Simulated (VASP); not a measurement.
# Si2Mo (I4/mmm) in VASP: notebook, part 2 of 2

VASP 6.6.1.

### Step 4. Single point, PBEsol

This run uses another cell than the first one, of 14.42 Å³/atom.

INCAR

```
PREC = Accurate
ENCUT = 520
EDIFF = 1E-6
ISMEAR = -1
SIGMA = 0.1
LREAL = False
LASPH = True
NELM = 80
ALGO = Normal
ISIF = 2
LWAVE = False
LCHARG = False
GGA = PS
NBANDS = 18
```

KPOINTS

```
Automatic mesh
0
Gamma
  15 15 15
```

POSCAR

```
Si2Mo
1.0
   -1.6390396916      1.6390396916      4.0264034424
    1.6390396916     -1.6390396916      4.0264034424
    1.6390396916      1.6390396916     -4.0264034424
Si Mo
2 1
Direct
    0.3330000000      0.3330000000      0.0000000000
    0.6670000000      0.6670000000      0.0000000000
    0.0000000000      0.0000000000      0.0000000000
```

Potentials or basis: VASP PAW PBE potentials, release 64 (Si, Mo_sv).

Command:

```
$ cat potpaw_PBE.64/Si/POTCAR potpaw_PBE.64/Mo_sv/POTCAR > POTCAR
$ mpirun -np 1 vasp_std > vasp.out
```

OUTCAR:

```text
PREC = Accurate
   ENCUT = 520
   EDIFF = 1E-6
   ISMEAR = -1
   LREAL = False
   LASPH = True
   NELM = 80
   ISIF = 2
   GGA = PS

 ion  position               nearest neighbor table
   1  0.333  0.333  0.000-   2 2.68   2 2.68   2 2.68   2 2.68   3 2.68   3 2.68   3 2.68   3 2.68
                             3 2.68   2 2.69
   2  0.667  0.667  0.000-   1 2.68   1 2.68   1 2.68   1 2.68   3 2.68   3 2.68   3 2.68   3 2.68
                             3 2.68   1 2.69
   3  0.000  0.000  0.000-   2 2.68   2 2.68   2 2.68   1 2.68   2 2.68   1 2.68   1 2.68   1 2.68
                             1 2.68   2 2.68

  LATTYP: Found a body centered tetragonal cell.
 ALAT       =     3.2780793832
 C/A-ratio  =     2.4565625000

  Lattice vectors:

 A1 = (  -1.6390396916,   1.6390396916,   4.0264034424)
 A2 = (   1.6390396916,  -1.6390396916,   4.0264034424)
 A3 = (   1.6390396916,   1.6390396916,  -4.0264034424)

Analysis of symmetry for initial positions (statically):
=====================================================================
 Subroutine PRICEL returns:
 Original cell was already a primitive cell.

 Routine SETGRP: Setting up the symmetry group for a
 body centered tetragonal supercell.
[... 169 lines left out ...]

 val. band max:       11.0933674016   @ k =  -0.4000  -0.4667   0.4000
 cond. band min:      11.1173493264   @ k =  -0.4000   0.4000   0.4000
 fundamental gap:      0.0239819248
 Fermi energy:        11.1126217942

 k-point     1 :       0.0000    0.0000    0.0000
  band No.  band energies     occupation
      1     -49.6072      2.00000
      2     -23.7543      2.00000
      3     -23.6873      2.00000
      4     -23.6873      2.00000
      5      -1.7680      2.00000
      6       5.2208      2.00000
[... 481 lines left out ...]
      5      -0.7027      2.00000
      6       4.5018      2.00000
[... 10 lines left out ...]
     17      17.4146      0.00000
     18      18.8812      0.00000

 [... further k-points ...]

------------------------ aborting loop because EDIFF is reached ----------------------------------------

  FORCE on cell =-STRESS in cart. coord.  units (eV):
  Direction    XX          YY          ZZ          XY          YZ          ZX
  --------------------------------------------------------------------------------------
  -------------------------------------------------------------------------------------
  Total       -3.8936740     -3.8936740     -4.6186953      0.0000000      0.0000000      0.0000000
  in kB     -144.1829649   -144.1829649   -171.0305409      0.0000000      0.0000000      0.0000000
  external PRESSURE =    -153.1321569 kB  Pullay stress =       0.0000000 kB

 VOLUME and BASIS-vectors are now :
 -----------------------------------------------------------------------------
  energy-cutoff  :      520.00
  volume of cell :       43.27
      direct lattice vectors                 reciprocal lattice vectors
    -1.639039692  1.639039692  4.026403442     0.000000000  0.305056676  0.124180303
     1.639039692 -1.639039692  4.026403442     0.305056676  0.000000000  0.124180303
     1.639039692  1.639039692 -4.026403442     0.305056676  0.305056676  0.000000000

 POSITION                                       TOTAL-FORCE (eV/Angst)
 -----------------------------------------------------------------------------------
      0.00000      0.00000      2.68158        -0.000000     -0.000000      0.415477
      0.00000      0.00000      5.37122         0.000000      0.000000     -0.415477
      0.00000      0.00000      0.00000        -0.000000     -0.000000      0.000000
 -----------------------------------------------------------------------------------
    total drift:                                0.000000      0.000000     -0.000000

  FREE ENERGIE OF THE ION-ELECTRON SYSTEM (eV)
  ---------------------------------------------------
  free  energy   TOTEN  =       -24.9011832931 eV

  energy  without entropy=      -24.8874657706  energy(sigma->0) =      -24.89432453
```

stdout:

```text
POSCAR found type information on POSCAR SiMo
 POSCAR found :  2 types and       3 ions
 scaLAPACK will be used
 -----------------------------------------------------------------------------
|                                                                             |
|                                                                             |
|     You enforced a specific xc type in the INCAR file but a different       |
|     I HOPE YOU KNOW WHAT YOU ARE DOING!                                     |
|                                                                             |
 -----------------------------------------------------------------------------

 LDA part: xc-table for (Slater+PW92), standard interpolation
 POSCAR, INCAR and KPOINTS ok, starting setup
 FFT: planning ... GRIDC
 FFT: planning ... GRID_SOFT
 FFT: planning ... GRID
 WAVECAR not read
 entering main loop
```

Run time: 2.6 min. Hardware: 1 thread of Intel Xeon 6975P-C (Granite Rapids), shared host; peak memory 0.35 GiB.

Results:

| Property | Result |
| --- | --- |
| Free energy | -24.9012 eV |
| Pressure | -15.3 GPa |
| Largest force | 0.415 eV/Å |
| Band gap on the k mesh | zero (bands 11 and 12 overlap by 0.93 eV) |

Forces on the atoms (eV/Å):
```
Si   0.000  0.000  0.415
Si   0.000  0.000 -0.415
Mo   0.000  0.000  0.000
```

Stress tensor (GPa, compression positive):
```
-14.42   0.00   0.00
  0.00 -14.42   0.00
  0.00   0.00 -17.10
```

Levels at points of the mesh, in eV from the Fermi level:
```tsv
k point	band 7	band 8	band 9	band 10	band 11	band 12	band 13	band 14	band 15	band 16
(0.00, 0.00, 0.00)	-3.53	-2.72	-2.44	-2.44	0.40	2.67	3.34	3.45	3.45	3.72
```

Caveat: the cell stands under tension; the PAW data sets were made with another functional, which shifts forces and pressure a little.

### Step 5. Single point, PBEsol

This run uses another cell than the first one, of 14.76 Å³/atom.

INCAR

```
PREC     = Accurate       # precision mode
ENCUT    = 520            # plane-wave cutoff, eV
EDIFF    = 1E-7           # SCF threshold, eV
ISMEAR   = -1             # smearing method
SIGMA    = 0.1            # smearing width, eV
LREAL    = False          # projectors in reciprocal space
LASPH    = True           # aspherical terms in the spheres
NELM     = 60             # most SCF steps
ALGO     = Normal         # electronic algorithm
ISIF     = 2              # what is computed and relaxed
LWAVE    = False          # write WAVECAR
LCHARG   = True           # write CHGCAR
GGA      = PS             # functional
LELF     = True           # ELF
LVHAR    = True         
NBANDS   = 18             # bands
```

KPOINTS is that of step 4.

POSCAR

```
Si2Mo
1.0
   -1.6516481847      1.6516481847      4.0573769938
    1.6516481847     -1.6516481847      4.0573769938
    1.6516481847      1.6516481847     -4.0573769938
Si Mo
2 1
Direct
    0.3330000000      0.3330000000      0.0000000000
    0.6670000000      0.6670000000      0.0000000000
    0.0000000000      0.0000000000      0.0000000000
```

Potentials or basis: VASP PAW PBE potentials, release 64 (Si, Mo_sv).

Command:

```
$ cat potpaw_PBE.64/Si/POTCAR potpaw_PBE.64/Mo_sv/POTCAR > POTCAR
$ mpirun -np 1 vasp_std > vasp.out
```

OUTCAR:

```text
PREC = Accurate
   ENCUT = 520
   EDIFF = 1E-7
   ISMEAR = -1
   LREAL = False
   LASPH = True
   NELM = 60
   ISIF = 2
   GGA = PS

 ion  position               nearest neighbor table
   1  0.333  0.333  0.000-   2 2.70   2 2.70   2 2.70   2 2.70   3 2.70   3 2.70   3 2.70   3 2.70
                             3 2.70   2 2.71
   2  0.667  0.667  0.000-   1 2.70   1 2.70   1 2.70   1 2.70   3 2.70   3 2.70   3 2.70   3 2.70
                             3 2.70   1 2.71
   3  0.000  0.000  0.000-   2 2.70   2 2.70   2 2.70   1 2.70   2 2.70   1 2.70   1 2.70   1 2.70
                             1 2.70   2 2.70

  LATTYP: Found a body centered tetragonal cell.
 ALAT       =     3.3032963694
 C/A-ratio  =     2.4565625000

  Lattice vectors:

 A1 = (  -1.6516481847,   1.6516481847,   4.0573769938)
 A2 = (   1.6516481847,  -1.6516481847,   4.0573769938)
 A3 = (   1.6516481847,   1.6516481847,  -4.0573769938)

Analysis of symmetry for initial positions (statically):
=====================================================================
 Subroutine PRICEL returns:
 Original cell was already a primitive cell.

 Routine SETGRP: Setting up the symmetry group for a
 body centered tetragonal supercell.

 Subroutine GETGRP returns: Found 16 space group operations
 (whereof 16 operations were pure point group operations)
 out of a pool of 16 trial point group operations.

The static configuration has the point symmetry D_4h.

Analysis of symmetry for dynamics (positions and initial velocities):
=====================================================================
 Subroutine PRICEL returns:
 Original cell was already a primitive cell.

 Routine SETGRP: Setting up the symmetry group for a
 body centered tetragonal supercell.

 Subroutine GETGRP returns: Found 16 space group operations
 (whereof 16 operations were pure point group operations)
 out of a pool of 16 trial point group operations.

The dynamic configuration has the point symmetry D_4h.

 Subroutine INISYM returns: Found 16 space group operations
 (whereof 16 operations are pure point group operations),
 and found     1 'primitive' translations

----------------------------------------------------------------------------------------

                                     Primitive cell

  volume of cell :      44.2732

  direct lattice vectors                    reciprocal lattice vectors
    -1.651648185  1.651648185  4.057376994     0.000000000  0.302727908  0.123232325
     1.651648185 -1.651648185  4.057376994     0.302727908  0.000000000  0.123232325
     1.651648185  1.651648185 -4.057376994     0.302727908  0.302727908  0.000000000

  length of vectors
     4.681686824  4.681686824  4.681686824     0.326849189  0.326849189  0.428121913

  position of ions in fractional coordinates (direct lattice)
     0.333000000  0.333000000  0.000000000
     0.667000000  0.667000000  0.000000000
     0.000000000  0.000000000  0.000000000

  ion indices of the primitive-cell ions
   primitive index   ion index
                 1           1
                 2           2
                 3           3

----------------------------------------------------------------------------------------

 KPOINTS: Automatic mesh

Automatic generation of k-mesh.
 Grid dimensions read from file:
 generate k-points for:   15   15   15

 Generating k-lattice:

  Cartesian coordinates                     Fractional coordinates (reciprocal lattice)
     0.000000000  0.020181861  0.008215488     0.066666667  0.000000000  0.000000000
     0.020181861  0.000000000  0.008215488     0.000000000  0.066666667  0.000000000
     0.020181861  0.020181861  0.000000000     0.000000000  0.000000000  0.066666667

  Length of vectors
     0.021789946  0.021789946  0.028541461

  Shift w.r.t. Gamma in fractional coordinates (k-lattice)
     0.000000000  0.000000000  0.000000000

 Subroutine IBZKPT returns following result:
 ===========================================

 Found    288 irreducible k-points:

 Following reciprocal coordinates:
            Coordinates               Weight
  0.000000  0.000000  0.000000      1.000000
  0.066667  0.000000 -0.000000      8.000000
  0.133333  0.000000 -0.000000      8.000000
  0.200000  0.000000  0.000000      8.000000
  0.266667  0.000000 -0.000000      8.000000
  0.333333  0.000000  0.000000      8.000000
[... 16 lines left out ...]
  0.133333  0.133333  0.000000      8.000000
  0.200000  0.133333  0.000000     16.000000
 [... further k-points ...]
   k-points           NKPTS =    288   k-points in BZ     NKDIM =    288   number of bands    NBANDS=     18
   number of dos      NEDOS =    301   number of ions     NIONS =      3
   total plane-waves  NPLWV =  46656
   dimension x,y,z NGX =    36 NGY =   36 NGZ =   36
   dimension x,y,z NGXF=    72 NGYF=   72 NGZF=   72
   ions per type =               2   1
   NGX,Y,Z   is equivalent  to a cutoff of  12.78, 12.78, 12.78 a.u.
   NGXF,Y,Z  is equivalent  to a cutoff of  25.57, 25.57, 25.57 a.u.
 SYSTEM =  unknown system
   PREC   = accura    normal or accurate (medium, high low for compatibility)
   ISTART =      0    job   : 0-new  1-cont  2-samecut
   ICHARG =      2    charge: 1-file 2-atom 10-const
   ISPIN  =      1    spin polarized calculation?
   LNONCOLLINEAR =      F non collinear calculations
   LSORBIT =      F    spin-orbit coupling
   LASPH  =      T    aspherical Exc in radial PAW
   ENCUT  =  520.0 eV  38.22 Ry    6.18 a.u.   8.70  8.70  8.70*2*pi/ulx,y,z
   NELM   =     60;   NELMIN=  2; NELMDL= -5     # of ELM steps
   EDIFF  = 0.1E-06   stopping-criterion for ELM
   LREAL  =      F    real-space projection
   EDIFFG = 0.1E-05   stopping-criterion for IOM
   NSW    =      0    number of steps for IOM
   IBRION =     -1    ionic relax: 0-MD 1-quasi-New 2-CG
   NFREE  =      0    steps in history (QN), initial steepest desc. (CG)
   ISIF   =      2    stress and relaxation
   ISYM   =      2    0-nonsym 1-usesym 2-fastsym
   POTIM  = 0.5000    time-step for ionic-motion
   TEBEG  =    0.0;   TEEND  =   0.0 temperature during run
   PSTRESS=    0.0 pullay stress
   NELECT =      22.0000    total number of electrons
   NUPDOWN=      -1.0000    fix difference up-down
   EMIN   =  10.00;   EMAX   =-10.00  energy-range for DOS
   EFERMI =   0.00;   METHOD = LEGACY
   ISMEAR =    -1;   SIGMA  =   0.10  broadening in eV -4-tet -1-fermi 0-gaus
   EFERMI_NEDOS =   21; number of points for ismear=-14 and -15
   IALGO  =     38    algorithm
   IMIX   =      4    mixing-type and parameters
     AMIX     =   0.40;   BMIX     =  1.00
     AMIX_MAG =   1.60;   BMIX_MAG =  1.00
  volume/ion in A,a.u.               =      14.76        99.59
  Fermi-wavevector in a.u.,A,eV,Ry     =   1.296688  2.450385 22.876842  1.681400
  Thomas-Fermi vector in A             =   2.428129
   LORBIT       =      0    0 simple, 1 ext, 2 COOP (PROOUT), +10 PAW based schemes
   GGA     = PS    functional components
   LHFCALC =     F    Hartree Fock is set to
   AEXX    =    0.0000 exact exchange contribution
   IVDW    =     0    specifies the selected vdW correction
   LEPSILON=     F    determine dielectric tensor
   LRPA    =     F    only Hartree local field effects (RPA)
 non-spin polarized calculation
  energy-cutoff  :      520.00
  volume of cell :       44.27
 maximum number of plane-waves:      1211
   NGX = 17   NGY = 17   NGZ = 17

 number of electron      22.0000001 magnetization

 Free energy of the ion-electron system (eV)
  ---------------------------------------------------
  ext. energy  EPLUGINS =         0.00000000
  ---------------------------------------------------
  free energy    TOTEN  =       -24.79462487 eV

  energy without entropy =      -24.77965823  energy(sigma->0) =      -24.78714155

 E-fermi :  10.7844     XC(G=0): -12.0660

 val. band max:       10.7680337945   @ k =  -0.2667  -0.2667   0.2000
 cond. band min:      10.7947549122   @ k =  -0.4000   0.4000   0.4000
 fundamental gap:      0.0267211177
 Fermi energy:        10.7843871362

 k-point     1 :       0.0000    0.0000    0.0000
  band No.  band energies     occupation
      1     -49.9615      2.00000
      2     -24.0950      2.00000
      3     -24.0373      2.00000
      4     -24.0373      2.00000
      5      -1.9177      2.00000
      6       5.0341      2.00000
[... 481 lines left out ...]
      5      -0.8737      2.00000
      6       4.2681      2.00000
[... 10 lines left out ...]
     17      16.9937      0.00000
     18      18.4729      0.00000

 [... further k-points ...]

------------------------ aborting loop because EDIFF is reached ----------------------------------------

  FORCE on cell =-STRESS in cart. coord.  units (eV):
  Direction    XX          YY          ZZ          XY          YZ          ZX
  --------------------------------------------------------------------------------------
  -------------------------------------------------------------------------------------
  Total       -4.8583033     -4.8583033     -5.6895384      0.0000000      0.0000000      0.0000000
  in kB     -175.8145300   -175.8145300   -205.8956506      0.0000000      0.0000000      0.0000000
  external PRESSURE =    -185.8415702 kB  Pullay stress =       0.0000000 kB

 VOLUME and BASIS-vectors are now :
 -----------------------------------------------------------------------------
  energy-cutoff  :      520.00
  volume of cell :       44.27
      direct lattice vectors                 reciprocal lattice vectors
    -1.651648185  1.651648185  4.057376994     0.000000000  0.302727908  0.123232325
     1.651648185 -1.651648185  4.057376994     0.302727908  0.000000000  0.123232325
     1.651648185  1.651648185 -4.057376994     0.302727908  0.302727908  0.000000000

 POSITION                                       TOTAL-FORCE (eV/Angst)
 -----------------------------------------------------------------------------------
      0.00000      0.00000      2.70221         0.000000      0.000000      0.441501
      0.00000      0.00000      5.41254        -0.000000     -0.000000     -0.441501
      0.00000      0.00000      0.00000         0.000000      0.000000      0.000000
 -----------------------------------------------------------------------------------
    total drift:                                0.000000      0.000000     -0.000000

  FREE ENERGIE OF THE ION-ELECTRON SYSTEM (eV)
  ---------------------------------------------------
  free  energy   TOTEN  =       -24.7946248670 eV

  energy  without entropy=      -24.7796582262  energy(sigma->0) =      -24.78714155
```

Wall time 2.8 min (1 thread of Intel Xeon 6975P-C (Granite Rapids), shared host); peak memory 0.35 GiB.

What came out:

```
Free energy            : -24.7946 eV
Pressure               : -18.6 GPa
Largest force          : 0.442 eV/Å
Band gap on the k mesh : zero (bands 11 and 12 overlap by 0.91 eV)
```

Forces on the atoms (eV/Å):
```
Si   0.000  0.000  0.442
Si   0.000  0.000 -0.442
Mo   0.000  0.000  0.000
```

Stress tensor (GPa, compression positive):
```
-17.58   0.00   0.00
  0.00 -17.58   0.00
  0.00   0.00 -20.59
```

Caveat: the cell stands under tension; the PAW data sets were made with another functional, which shifts forces and pressure a little.

### Step 6. The runs side by side

```csv
cell,gap on the mesh (eV),pressure (GPa),largest force (eV/Å)
"a = 4.573 Å, angles 138.7, 138.7, 59.9°, 3 atoms",none,-7.3,0.35
"a = 4.610 Å, angles 138.7, 138.7, 59.9°, 3 atoms",none,-11.6,0.39
"a = 4.646 Å, angles 138.7, 138.7, 59.9°, 3 atoms",none,-15.3,0.42
"a = 4.682 Å, angles 138.7, 138.7, 59.9°, 3 atoms",none,-18.6,0.44
```

Alike in all rows: task single point; level PBEsol; potentials or basis VASP PAW PBE potentials, release 64 (Si, Mo_sv); no spin polarisation; k mesh 15 × 15 × 15; cutoff (eV) 520; smearing fermi-dirac 0.1 eV.

Caveats: the cell stands under tension; the PAW data sets were made with another functional, which shifts forces and pressure a little.

Absolute energies hang on the potentials; compare differences alone.

The gap in the log of VASP goes by the Fermi energy; the results here count the filled bands.